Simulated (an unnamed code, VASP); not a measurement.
# One calculation of Ir, two programs

```xyz
12
Lattice="0.0000 5.4130 0.0000 -4.6878 -2.7065 0.0000 0.0000 0.0000 24.4221" Properties=species:S:1:pos:R:3 pbc="T T T"
Ir    0.0000    0.0000    7.0000
Ir   -2.3439    4.0597    7.0000
Ir    0.0000    2.7065    7.0000
Ir   -2.3439    1.3532    7.0000
Ir   -0.7779    1.3542    9.1420
Ir   -3.1260   -0.0034    9.1420
Ir   -0.7813    4.0597    9.1593
Ir   -3.1277    2.7089    9.1420
Ir   -1.5683    2.7195   11.2887
Ir   -3.9148    1.3417   11.2887
Ir   -1.5484   -0.0015   11.2887
Ir   -3.9065   -1.3532   11.3645
```

Alike in both runs: task single point; functional PBEsol; dispersion D4; k mesh 9 × 9 × 1; occupations methfessel-paxton of order 1, width 0.1 eV; no spin polarisation.

```csv
,VASP,unnamed code
version,VASP 6.6.1,unnamed code
potentials or method,"VASP PAW PBE potentials, release 64 (Ir)","scalar-relativistic, plane waves, PAW"
plane-wave cutoff (eV),400,420
valence electrons in the cell,108,204
```

VASP gave:

* gap on the k mesh at the Fermi level (eV): none
* rms of the force components (eV/Å): 0.187

**Question.** Which values does the unnamed code return?

**Answer.** gap on the k mesh at the Fermi level (eV): none; rms of the force components (eV/Å): 0.191.

VASP's potentials were made for PBE, not for PBEsol, and the unnamed code warns of the same on its side. Atom by atom the forces differ by 0.030 eV/Å (rms over components). A gap of «none» marks a metal or a gap that the smearing closes. VASP's potentials hold 108 valence electrons a cell and the unnamed code's 204, so a difference there can come from the potentials and not from the codes.

Spin-orbit coupling is off throughout.

Time and hardware:

- unnamed code: 5.6 s of wall time on 1 NVIDIA H100 GPU, with 2 threads of an AMD EPYC 7R13 (Zen 3).

Each time is that of a single run on a shared host, so it is rough. A time includes anything else that the run computed. The unnamed code was a development build.
